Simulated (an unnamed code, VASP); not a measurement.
**Co: VASP beside the unnamed code**

The input INCAR:

```
SYSTEM = Co
PREC = Accurate
ENCUT = 520
EDIFF = 1E-6
ISMEAR = -1
SIGMA = 0.05
LREAL = .False.
LASPH = .True.
NELM = 150
ALGO = Normal
ISIF = 2
LWAVE = .False.
LCHARG = .False.
ISPIN = 2
MAGMOM = 1.577 1.603 1.603
LORBIT = 11
LMAXMIX = 4
NBANDS = 24
```

Contents of KPOINTS:

```
Automatic mesh
0
Gamma
  11 11 15
  0 0 0
```

Contents of POSCAR:

```
Co
1.0
    4.0040392352      0.0000000000      0.0000000000
   -2.0020196176      3.4675996954      0.0000000000
    0.0000000000      0.0000000000      2.4682080514
Co
3
Direct
    0.0000000000      0.0000000000      0.0000000000
    0.3333333333      0.6666666667      0.5000000000
    0.6666666667      0.3333333333      0.5000000000
```

Input for the unnamed code:

```yaml
crystal:
  lattice:
    - [4.0040392352, 0.0, 0.0]
    - [-2.0020196176, 3.4675996954, 0.0]
    - [0.0, 0.0, 2.4682080514]
  atoms:
    - { symbol: Co, position: [0.0, 0.0, 0.0], spin: 1.577 }
    - { symbol: Co, position: [0.3333333333, 0.6666666667, 0.5], spin: 1.603 }
    - { symbol: Co, position: [0.6666666667, 0.3333333333, 0.5], spin: 1.603 }
hamiltonian:
  xc: lda
  pseudopotentials:
    kind: paw
    paw:
      Co: "pseudopotentials/Co.paw"
basis:
  ecutwfc: 420
  fft_grid_basis: typed
kpoints:
  mp_grid: { grid: [11, 11, 15], shift: [0, 0, 0] }
magnetization:
  spin_polarized: true
scf:
  occupations: { method: fermi_dirac, width: 0.05 }
  lower_state_search: "off"
output:
  stress: true
```

Alike in both runs: task single point; functional LDA; k mesh 11 × 11 × 15; occupations fermi-dirac, width 0.05 eV; collinear spin.

|  | VASP | unnamed code |
| --- | --- | --- |
| version | VASP 6.6.1 | unnamed code |
| potentials or method | VASP PAW LDA potentials, release 64 (Co), cutoff 520 eV | plane waves (420 eV) with PAW, scalar-relativistic |
| valence electrons in the cell | 27 | 51 |

|  | VASP | unnamed code | unnamed code less VASP |
| --- | --- | --- | --- |
| pressure (GPa) | -23.4 | -22.8 | +0.54 |
| traceless stress, the component that is largest in VASP (GPa) | 1.06 | 1.00 | -0.056 |
| net moment per atom (μB) | 1.62 | 1.65 | +0.023 |
| size of the moment on the site where the two differ most (μB) | 1.61 | 1.68 | +0.067 |

LDA's correlation is that of Perdew and Zunger in VASP and of Perdew and Wang (1992) in the unnamed code. Site moments also hang on the region over which each program counts them. VASP's potentials hold 27 valence electrons a cell and the unnamed code's 51, so a difference there can come from the potentials and not from the codes.
